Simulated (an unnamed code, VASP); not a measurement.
**One calculation of ScW3, two programs**

The input INCAR:

```
SYSTEM = ScW3
PREC     = Accurate       ! precision mode
ENCUT    = 500            ! plane-wave cutoff, eV
EDIFF    = 1E-6           ! SCF threshold, eV
ISMEAR   = 0              ! smearing method
SIGMA    = 0.1            ! smearing width, eV
LREAL    = .FALSE.        ! projectors in reciprocal space
LASPH    = .TRUE.         ! aspherical terms in the spheres
NELM     = 200            ! most SCF steps
ALGO     = Normal         ! electronic algorithm
ISIF     = 2              ! what is computed and relaxed
LWAVE    = .FALSE.        ! write WAVECAR
LCHARG   = .FALSE.        ! write CHGCAR
ISPIN    = 2              ! spin polarisation
MAGMOM   = 1 0 0 0        ! initial moments
LORBIT   = 11             ! projections on sites
LMAXMIX  = 4              ! l up to which the mixer works
GGA      = PE             ! functional
NBANDS   = 38             ! bands
GGA_COMPAT= .FALSE.
```

The input KPOINTS:

```
regular mesh
0
G
  6 6 6
  0 0 0
```

POSCAR

```
ScW3
1.0
    0.0000000000      3.2291460273      3.2291460273
    3.2291460273      0.0000000000      3.2291460273
    3.2291460273      3.2291460273      0.0000000000
Sc W
1 3
Direct
    0.0000000000      0.0000000000      0.0000000000
    0.2500000000      0.2500000000      0.2500000000
    0.7500000000      0.7500000000      0.7500000000
    0.5000000000      0.5000000000      0.5000000000
```

Input for the unnamed code:

```yaml
crystal:
  lattice:
    - [0.0, 3.2291460273, 3.2291460273]
    - [3.2291460273, 0.0, 3.2291460273]
    - [3.2291460273, 3.2291460273, 0.0]
  atoms:
    - { symbol: Sc, position: [0.0, 0.0, 0.0], spin: 1.0 }
    - { symbol: W, position: [0.25, 0.25, 0.25] }
    - { symbol: W, position: [0.75, 0.75, 0.75] }
    - { symbol: W, position: [0.5, 0.5, 0.5] }
basis:
  ecutwfc: 420
kpoints:
  mp_grid: { grid: [6, 6, 6] }
hamiltonian:
  xc: pbe
scf:
  occupations: { method: gaussian, width: 0.1 }
  lower_state_search: "off"
output:
  forces: true
  stress: true
  eigenvalues: true
  populations: true
magnetization:
  spin_polarized: true
```

Change from the starting cell: species swapped into the ZnCo3 type (Fm-3m, No. 225).

Alike in both runs: task single point; functional PBE; k mesh 6 × 6 × 6; occupations gaussian, width 0.1 eV; collinear spin.

```csv
,VASP,unnamed code
version,VASP 6.6.1,unnamed code
potentials or method,"VASP PAW PBE potentials, release 64 (Sc_sv, W_sv)","scalar-relativistic, plane waves, PAW"
plane-wave cutoff (eV),500,420
valence electrons in the cell,53,53
```

The unnamed code gave:

- gap on the k mesh at the Fermi level (eV): none
- pressure (GPa): 0.0
- net moment per atom (μB): 0.00

**Question.** What did VASP give for the same quantities?

**Answer.** gap on the k mesh at the Fermi level (eV): none; pressure (GPa): 0.3; net moment per atom (μB): 0.00.

A gap of «none» marks a metal or a gap that the smearing closes. The unnamed code's warnings: seeded moment not kept.

Spin-orbit coupling is off throughout.

Time and hardware:

- unnamed code: 15 s of wall time on 1 thread of an Intel Xeon at 2.7 GHz, started by `dft run input.yaml --threads 1 --pin off --max-ram 2560MiB --backend cpu --events-out ev --progress --plain --runs-dir out`.

Each run was timed once on a shared host, so it is rough. A time includes anything else that the run computed. The unnamed code was a development build.
